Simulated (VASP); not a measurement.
# WSe2 (P6_3/mmc) in VASP: further runs

Runs on WSe2. Level: PBE. Tasks: relaxation of cell and atoms, single point.

All numbers are computed with VASP 6.6.1; they aren't measurements. Logs are shortened: lines on timing, memory, paths and dates and some standing lists are left out, and cuts for length are marked.

**1. The cell of the first run**

The structure is hexagonal, space group P6_3/mmc (No. 194). Conventional cell: a = 3.212 Å, b = 3.212 Å, c = 12.865 Å, α = 90.00°, β = 90.00°, γ = 120.00°. Within 3.3 Å of W (site symmetry -6m2) lie 6 Se at 2.47 Å and 6 W at 3.21 Å. Se (site symmetry 3m) has 3 W at 2.47 Å and 7 Se at 3.21 to 3.28 Å within 3.3 Å.

**2. Relaxation of cell and atoms, PBE, target pressure 5 GPa, at which the enthalpy is minimised**

The input, INCAR:

```
SYSTEM = WSe2
PREC = Accurate
ENCUT = 600
EDIFF = 1E-6
ISMEAR = 0
SIGMA = 0.02
LREAL = .FALSE.
LASPH = .TRUE.
NELM = 60
ALGO = Normal
ISIF = 3
LWAVE = .FALSE.
LCHARG = .FALSE.
GGA = PE
IBRION = 2
NSW = 70
EDIFFG = -0.008
PSTRESS = 50.0
```

The input, KPOINTS:

```
Automatic mesh
0
G
  12 12 2
  0 0 0
```

The input, POSCAR:

```
WSe2
1.0
    3.2116546286      0.0000000000      0.0000000000
   -1.6058273143      2.7813744966      0.0000000000
    0.0000000000      0.0000000000     12.8654077594
W Se
2 4
Direct
    0.6666666667      0.3333333333      0.7500000000
    0.3333333333      0.6666666667      0.2500000000
    0.3333333333      0.6666666667      0.8772941367
    0.6666666667      0.3333333333      0.3772941367
    0.3333333333      0.6666666667      0.6227058633
    0.6666666667      0.3333333333      0.1227058633
```

Potentials or basis: VASP PAW PBE potentials, release 64 (W_sv, Se).

On the command line:

```
$ cat potpaw_PBE.64/W_sv/POTCAR potpaw_PBE.64/Se/POTCAR > POTCAR
$ mpirun -np 1 vasp_std > vasp.out
```

OUTCAR:

```text
SYSTEM = WSe2
   PREC = Accurate
   ENCUT = 600
   EDIFF = 1E-6
   ISMEAR = 0
   LREAL = .FALSE.
   LASPH = .TRUE.
   NELM = 60
   ISIF = 3
   GGA = PE
   IBRION = 2
   NSW = 70
   EDIFFG = -0.008
   PSTRESS = 50.0

 ion  position               nearest neighbor table
   1  0.667  0.333  0.750-   3 2.47   5 2.47   3 2.47   5 2.47   3 2.47   5 2.47
   2  0.333  0.667  0.250-   4 2.47   6 2.47   4 2.47   6 2.47   4 2.47   6 2.47
   3  0.333  0.667  0.877-   1 2.47   1 2.47   1 2.47
   4  0.667  0.333  0.377-   2 2.47   2 2.47   2 2.47
   5  0.333  0.667  0.623-   1 2.47   1 2.47   1 2.47
   6  0.667  0.333  0.123-   2 2.47   2 2.47   2 2.47

  LATTYP: Found a hexagonal cell.
 ALAT       =     3.2116546286
 C/A-ratio  =     4.0058503317

  Lattice vectors:

 A1 = (   3.2116546286,   0.0000000000,   0.0000000000)
 A2 = (  -1.6058273143,   2.7813744966,   0.0000000000)
 A3 = (   0.0000000000,   0.0000000000,  12.8654077594)

Analysis of symmetry for initial positions (statically):
=====================================================================
 Subroutine PRICEL returns:
 Original cell was already a primitive cell.

 Routine SETGRP: Setting up the symmetry group for a
 hexagonal supercell.

 Subroutine GETGRP returns: Found 24 space group operations
 (whereof 12 operations were pure point group operations)
 out of a pool of 24 trial point group operations.

The static configuration has the point symmetry D_3d.
 The point group associated with its full space group is D_6h.

Analysis of symmetry for dynamics (positions and initial velocities):
=====================================================================
 Subroutine PRICEL returns:
 Original cell was already a primitive cell.

 Routine SETGRP: Setting up the symmetry group for a
 hexagonal supercell.

 Subroutine GETGRP returns: Found 24 space group operations
 (whereof 12 operations were pure point group operations)
 out of a pool of 24 trial point group operations.

The dynamic configuration has the point symmetry D_3d.
 The point group associated with its full space group is D_6h.

 Subroutine INISYM returns: Found 24 space group operations
 (whereof 12 operations are pure point group operations),
 and found     1 'primitive' translations

----------------------------------------------------------------------------------------

                                     Primitive cell
[... 115 lines left out ...]
   EFERMI_NEDOS =   21; number of points for ismear=-14 and -15
   IALGO  =     38    algorithm
   IMIX   =      4    mixing-type and parameters
     AMIX     =   0.40;   BMIX     =  1.00
     AMIX_MAG =   1.60;   BMIX_MAG =  1.00
  volume/ion in A,a.u.               =      19.15       129.26
  Fermi-wavevector in a.u.,A,eV,Ry     =   1.256817  2.375039 21.491607  1.579589
  Thomas-Fermi vector in A             =   2.390506
   LORBIT       =      0    0 simple, 1 ext, 2 COOP (PROOUT), +10 PAW based schemes
   GGA     = PE    functional components
   LHFCALC =     F    Hartree Fock is set to
   AEXX    =    0.0000 exact exchange contribution
   IVDW    =     0    specifies the selected vdW correction
   LEPSILON=     F    determine dielectric tensor
   LRPA    =     F    only Hartree local field effects (RPA)
 conjugate gradient relaxation of ions
 non-spin polarized calculation
 Gauss-broadening in eV      SIGMA  =   0.02
  energy-cutoff  :      600.00
  volume of cell :      114.92
 maximum number of plane-waves:      3881
 NGX is ok and might be reduce to    28

--------------------------------------- Ionic step        1  -------------------------------------------

 number of electron      51.9999999 magnetization

 Free energy of the ion-electron system (eV)
  ---------------------------------------------------
  ext. energy  EPLUGINS =         0.00000000
  ---------------------------------------------------
  free energy    TOTEN  =       -42.67219431 eV

  energy without entropy =      -42.67219431  energy(sigma->0) =      -42.67219431

------------------------ aborting loop because EDIFF is reached ----------------------------------------

  FORCE on cell =-STRESS in cart. coord.  units (eV):
  Direction    XX          YY          ZZ          XY          YZ          ZX
  --------------------------------------------------------------------------------------
  -------------------------------------------------------------------------------------
  Total       10.6617224     10.6617224     12.2636737      0.0000000     -0.0000000      0.0000000
  in kB      148.6367138    148.6367138    170.9697623      0.0000000     -0.0000000      0.0000000
  external PRESSURE =     106.0810633 kB  Pullay stress =      50.0000000 kB
[... 109 lines left out ...]
  energy  without entropy=      -43.1113001723  energy(sigma->0) =      -43.11130017

  enthalpy is  TOTEN    =       -39.3340900058 eV   P V=        3.7772101665

[... ionic steps 4 to 12 ...]

--------------------------------------- Ionic step       13  -------------------------------------------

 number of electron      52.0000003 magnetization

------------------------ aborting loop because EDIFF is reached ----------------------------------------
[... 79 lines left out ...]
--------------------------------------- Ionic step       15  -------------------------------------------

 number of electron      52.0000003 magnetization

 Free energy of the ion-electron system (eV)
  ---------------------------------------------------
  ext. energy  EPLUGINS =         0.00000000
  ---------------------------------------------------
  free energy    TOTEN  =       -43.03009130 eV

  energy without entropy =      -43.03009130  energy(sigma->0) =      -43.03009130

 E-fermi :   6.9635     XC(G=0): -10.9884

 val. band max:        6.7091585577   @ k =   0.0000   0.0000   0.0000
 cond. band min:       7.5497605513   @ k =   0.1667   0.1667   0.0000
 fundamental gap:      0.8406019935
 Fermi energy:         6.9634770964

 k-point     1 :       0.0000    0.0000    0.0000
  band No.  band energies     occupation
      1     -67.6442      2.00000
      2     -67.6441      2.00000
      3     -31.9005      2.00000
      4     -31.9004      2.00000
      5     -31.7555      2.00000
      6     -31.7555      2.00000
[... 805 lines left out ...]
     30       8.6914      0.00000
     31       9.9248      0.00000

 [... further k-points ...]

------------------------ aborting loop because EDIFF is reached ----------------------------------------

  FORCE on cell =-STRESS in cart. coord.  units (eV):
  Direction    XX          YY          ZZ          XY          YZ          ZX
  --------------------------------------------------------------------------------------
  -------------------------------------------------------------------------------------
  Total        3.6588202      3.6588202      3.7057828      0.0000000     -0.0000000     -0.0000000
  in kB       49.9372835     49.9372835     50.5782508      0.0000000     -0.0000000     -0.0000000
  external PRESSURE =       0.1509392 kB  Pullay stress =      50.0000000 kB
[... 25 lines left out ...]
  energy  without entropy=      -43.0300913035  energy(sigma->0) =      -43.03009130

  enthalpy is  TOTEN    =       -39.3666759911 eV   P V=        3.6634153125

 reached required accuracy - stopping structural energy minimisation
```

OSZICAR:

```text
N       E                     dE             d eps       ncg     rms          rms(c)
DAV:   1     0.550538166206E+03    0.55054E+03   -0.30600E+04  2596   0.183E+03
DAV:   2    -0.771534651531E+01   -0.55825E+03   -0.54592E+03  2739   0.460E+02
[... 131 lines left out ...]
  14 F= -.39366631E+02 E0= -.39366631E+02  d E =-.275050E-04
       N       E                     dE             d eps       ncg     rms          rms(c)
DAV:   1    -0.430302909085E+02   -0.17420E-02   -0.16685E-02  2370   0.750E-01    0.881E-02
DAV:   2    -0.430301305216E+02    0.16039E-03   -0.17034E-03  2664   0.242E-01    0.483E-02
DAV:   3    -0.430301024906E+02    0.28031E-04   -0.96739E-05  2861   0.505E-02    0.269E-02
DAV:   4    -0.430300912123E+02    0.11278E-04   -0.46985E-05  2640   0.338E-02    0.949E-03
DAV:   5    -0.430300913035E+02   -0.91267E-07   -0.21074E-06  1915   0.840E-03
  15 F= -.39366676E+02 E0= -.39366676E+02  d E =-.723643E-04
```

CONTCAR:

```text
WSe2
   1.00000000000000
     3.2704554578811109   -0.0000000000000000   -0.0000000000000000
    -1.6352277289405555    2.8322975085563997    0.0000000000000000
    -0.0000000000000000    0.0000000000000000   12.6730055623241036
  W               Se
     2     4
Direct
     0.6666666667000030    0.3333333332999970    0.7500000000000000
     0.3333333332999970    0.6666666667000030    0.2500000000000000
     0.3333333332999970    0.6666666667000030    0.8831598276689037
     0.6666666667000030    0.3333333332999970    0.3831598276689037
     0.3333333332999970    0.6666666667000030    0.6168401723310963
     0.6666666667000030    0.3333333332999970    0.1168401723310963

  0.00000000E+00  0.00000000E+00  0.00000000E+00
  0.00000000E+00  0.00000000E+00  0.00000000E+00
  0.00000000E+00  0.00000000E+00  0.00000000E+00
  0.00000000E+00  0.00000000E+00  0.00000000E+00
  0.00000000E+00  0.00000000E+00  0.00000000E+00
  0.00000000E+00  0.00000000E+00  0.00000000E+00
```

It took 48 min on 1 thread of Intel Xeon 8259CL, shared host; peak memory 0.39 GiB.

Results:

```yaml
Free_energy: -43.0301 eV
Relaxed_volume: 19.56 Å³/atom
Relaxed_cell: a = 3.270 Å, b = 3.270 Å, c = 12.673 Å, α = 90.00°, β = 90.00°, γ = 120.00°
Space_group_after_relaxing_to_0.1_Å: P6_3/mmc (No. 194)
Energy_change_on_relaxing_the_run_minimises_the_enthalpy: -59.6 meV/atom
Ionic_steps: 15
Pressure_after_relaxing: 5.0 GPa
Band_gap_on_the_k_mesh: 0.84 eV (least direct gap 1.59 eV)
```

Forces in eV/Å, atoms in the order of the input:
```
W    0.000  0.000  0.000
W    0.000  0.000  0.000
Se   0.000  0.000  0.003
Se   0.000  0.000  0.003
Se   0.000  0.000 -0.003
Se   0.000  0.000 -0.003
```

Step by step:
| step | energy change (eV) | largest force (eV/Å) | pressure (GPa) | volume (Å³) |
| --- | --- | --- | --- | --- |
| 1 | 0.0000 | 1.5175 | 15.61 | 114.92 |
| 2 | 0.4163 | 2.3671 | -12.97 | 137.33 |
| 3 | -0.4391 | 0.0242 | 4.18 | 121.04 |
| 4 | -0.4285 | 0.1010 | 4.79 | 120.66 |
| 5 | -0.4248 | 0.1246 | 4.95 | 120.54 |
| 6 | -0.4285 | 0.1619 | 4.88 | 120.39 |
| 7 | -0.4258 | 0.2233 | 4.76 | 120.12 |
| 8 | -0.4205 | 0.1442 | 4.50 | 119.75 |
| 9 | -0.3950 | 0.0830 | 3.81 | 118.70 |
| 10 | -0.3687 | 0.0354 | 4.61 | 117.75 |
| 11 | -0.3587 | 0.0181 | 4.88 | 117.42 |
| 12 | -0.3572 | 0.0157 | 4.91 | 117.37 |
| 13 | -0.3558 | 0.0134 | 4.95 | 117.32 |
| 14 | -0.3564 | 0.0092 | 4.97 | 117.34 |
| 15 | -0.3579 | 0.0026 | 5.02 | 117.39 |

Final structure:
```yaml
crystal:
  lattice:
    - [3.27046, 0.00000, 0.00000]
    - [-1.63523, 2.83230, 0.00000]
    - [0.00000, 0.00000, 12.67301]
  atoms:
    - { symbol: W, position: [0.66667, 0.33333, 0.75000] }
    - { symbol: W, position: [0.33333, 0.66667, 0.25000] }
    - { symbol: Se, position: [0.33333, 0.66667, 0.88316] }
    - { symbol: Se, position: [0.66667, 0.33333, 0.38316] }
    - { symbol: Se, position: [0.33333, 0.66667, 0.61684] }
    - { symbol: Se, position: [0.66667, 0.33333, 0.11684] }
```

Levels at points of the mesh, in eV from the valence-band top:
| k point | band 22 | band 23 | band 24 | band 25 | band 26 | band 27 | band 28 | band 29 | band 30 | band 31 |
| --- | --- | --- | --- | --- | --- | --- | --- | --- | --- | --- |
| (0.00, 0.00, 0.00) | -1.45 | -1.45 | -1.26 | -0.90 | 0.00 | 2.62 | 2.62 | 2.65 | 2.65 | 2.69 |
| (0.50, 0.00, 0.00) | -2.48 | -1.54 | -1.40 | -1.33 | -1.04 | 2.16 | 2.21 | 2.25 | 2.71 | 2.89 |
| (0.00, 0.00, 0.50) | -1.50 | -1.50 | -1.50 | -0.20 | -0.20 | 2.62 | 2.62 | 2.62 | 2.62 | 2.84 |
| (0.50, 0.00, 0.50) | -2.68 | -1.41 | -1.41 | -1.22 | -1.22 | 2.18 | 2.18 | 2.52 | 2.52 | 3.34 |

Caveat: the cell is relaxed towards a set pressure, so the run minimises the enthalpy, not the energy; spin-orbit coupling is left out, which moves the levels of the heavy elements; this functional lacks dispersion, which binds layers or chains, so the pressure and a relaxed spacing across them are unreliable.

**3. Single point, PBE (uniaxial strain along c: +2.0 %)**

The input, INCAR:

```
ALGO = Normal ; EDIFF = 1E-6
ENCUT = 520 ; GGA = PE
ISIF = 2 ; ISMEAR = 0
LASPH = T ; LCHARG = F
LREAL = F ; LWAVE = F
NBANDS = 35 ; NELM = 100
PREC = Accurate ; SIGMA = 0.02
```

The input, KPOINTS:

```
k-points
0
Gamma
  12 12 2
```

The input, POSCAR:

```
WSe2
1.0
    3.3043817204      0.0000000000      0.0000000000
   -1.6521908602      2.8616785137      0.0000000000
    0.0000000000      0.0000000000     15.3447035964
W Se
2 4
Direct
    0.6666666371      0.3333333629      0.7500000000
    0.3333333629      0.6666666371      0.2500000000
    0.3333333037      0.6666666963      0.8604496513
    0.6666666963      0.3333333037      0.3604496513
    0.3333333037      0.6666666963      0.6395503487
    0.6666666963      0.3333333037      0.1395503487
```

Potentials or basis: VASP PAW PBE potentials, release 64 (W_sv, Se).

On the command line:

```
$ cat potpaw_PBE.64/W_sv/POTCAR potpaw_PBE.64/Se/POTCAR > POTCAR
$ mpirun -np 1 vasp_std > vasp.out
```

Wall time 2 min (1 thread of Intel Xeon 6975P-C (Granite Rapids), shared host); peak memory 0.37 GiB.

It converged, with:

- Free energy: -43.2494 eV
- Pressure: 0.1 GPa
- Largest force: 0.132 eV/Å
- Band gap on the k mesh: 1.41 eV (least direct gap 1.61 eV)

Forces in eV/Å, atoms in the order of the input:
```
W    0.000  0.000  0.000
W    0.000  0.000  0.000
Se   0.000  0.000 -0.132
Se   0.000  0.000 -0.132
Se   0.000  0.000  0.132
Se   0.000  0.000  0.132
```

Stress tensor (GPa, compression positive):
```
 0.66  0.00  0.00
 0.00  0.66  0.00
 0.00  0.00 -1.01
```

Levels at points of the mesh, in eV from the valence-band top:
| k point | band 23 | band 24 | band 25 | band 26 | band 27 | band 28 | band 29 | band 30 |
| --- | --- | --- | --- | --- | --- | --- | --- | --- |
| (0.00, 0.00, 0.00) | -1.18 | -1.18 | -0.65 | -0.20 | 2.90 | 2.90 | 2.90 | 2.90 |
| (0.50, 0.00, 0.00) | -1.03 | -1.02 | -0.92 | -0.89 | 2.39 | 2.39 | 2.66 | 2.77 |
| (0.00, 0.00, 0.50) | -1.18 | -1.18 | -0.37 | -0.37 | 2.90 | 2.90 | 2.90 | 2.90 |
| (0.50, 0.00, 0.50) | -1.03 | -1.03 | -0.91 | -0.91 | 2.39 | 2.39 | 2.71 | 2.71 |

Caveat: the cell differs from its parent crystal (uniaxial strain along c: +2.0 %); spin-orbit coupling is left out, which moves the levels of the heavy elements; this functional lacks dispersion, which binds layers or chains, so the pressure and a relaxed spacing across them are unreliable.

**4. Single point, PBE (uniaxial strain along c: +3.0 %)**

The input, INCAR:

```
  PREC = Accurate
  ENCUT = 520
  EDIFF = 1E-7
  ISMEAR = 0
  SIGMA = 0.02
  LREAL = False
  LASPH = True
  NELM = 100
  ALGO = Normal
  ISIF = 2
  LWAVE = False
  LCHARG = True
  GGA = PE
  LELF = True
  LVHAR = True
  NBANDS = 35
```

The input, KPOINTS:

```
Automatic mesh
0
Gamma
  12 12 2
```

The input, POSCAR:

```
WSe2
1.0
    3.2960792538      0.0000000000      0.0000000000
   -1.6480396269      2.8544883667      0.0000000000
    0.0000000000      0.0000000000     15.4951418670
W Se
2 4
Direct
    0.6666666619      0.3333333381      0.7500000000
    0.3333333381      0.6666666619      0.2500000000
    0.3333333286      0.6666666714      0.8593691318
    0.6666666714      0.3333333286      0.3593691318
    0.3333333286      0.6666666714      0.6406308682
    0.6666666714      0.3333333286      0.1406308682
```

On the command line:

```
$ cat potpaw_PBE.64/W_sv/POTCAR potpaw_PBE.64/Se/POTCAR > POTCAR
$ mpirun -np 1 vasp_std > vasp.out
```

Run time: 2.2 min. Hardware: 1 thread of Intel Xeon 6975P-C (Granite Rapids), shared host; peak memory 0.37 GiB.

Results (log left out):

- Free energy: -43.2449 eV
- Pressure: 0.6 GPa
- Largest force: 0.078 eV/Å
- Band gap on the k mesh: 1.42 eV (least direct gap 1.64 eV)

Forces in eV/Å, atoms in the order of the input:
```
W    0.000  0.000  0.000
W    0.000  0.000  0.000
Se   0.000  0.000 -0.078
Se   0.000  0.000 -0.078
Se   0.000  0.000  0.078
Se   0.000  0.000  0.078
```

Stress tensor (GPa, compression positive):
```
 1.28  0.00  0.00
 0.00  1.28  0.00
 0.00  0.00 -0.62
```

Levels at points of the mesh, in eV from the valence-band top:
```csv
k point,band 23,band 24,band 25,band 26,band 27,band 28,band 29,band 30
"(0.00, 0.00, 0.00)",-1.17,-1.17,-0.66,-0.23,2.93,2.93,2.93,2.93
"(0.50, 0.00, 0.00)",-1.04,-1.03,-0.90,-0.88,2.42,2.42,2.68,2.79
"(0.00, 0.00, 0.50)",-1.17,-1.17,-0.40,-0.40,2.93,2.93,2.93,2.93
"(0.50, 0.00, 0.50)",-1.03,-1.03,-0.89,-0.89,2.42,2.42,2.74,2.74
```

Caveat: the cell differs from its parent crystal (uniaxial strain along c: +3.0 %); spin-orbit coupling is left out, which moves the levels of the heavy elements; this functional lacks dispersion, which binds layers or chains, so the pressure and a relaxed spacing across them are unreliable. A k mesh can miss the band edges.

(Continued in part 2 of 2.)
